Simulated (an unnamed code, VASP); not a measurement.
# Two plane-wave programs on SnTe

```
CELL_PARAMETERS angstrom
0.00000 3.15085 3.15085
3.15085 0.00000 3.15085
3.15085 3.15085 0.00000
ATOMIC_POSITIONS crystal
Sn 0.00000 0.00000 0.00000
Te 0.50000 0.50000 0.50000
```

Alike in both runs: functional PBE; dispersion D4; k mesh 5 × 5 × 5; no spin polarisation.

The unnamed code relaxed the structure, and its values are those at the end. VASP's run is a single point on that final structure, the one shown.

```csv
,VASP,unnamed code
version,VASP 6.6.1,unnamed code
potentials or method,"VASP PAW PBE potentials, release 64 (Sn_d, Te), cutoff 500 eV","plane waves, PAW"
occupations,"methfessel-paxton of order 1, width 0.01 eV","cold, width 0.01 eV"
valence electrons in the cell,20,30
```

|  | VASP | unnamed code | unnamed code less VASP |
| --- | --- | --- | --- |
| pressure (GPa) | 0.0 | 0.0 | +0.06 |

VASP's potentials hold 20 valence electrons a cell and the unnamed code's 30, so a difference there can come from the potentials and not from the codes. The unnamed code's warnings: relaxed geometry near dispersion switch.

Spin-orbit coupling is off throughout.
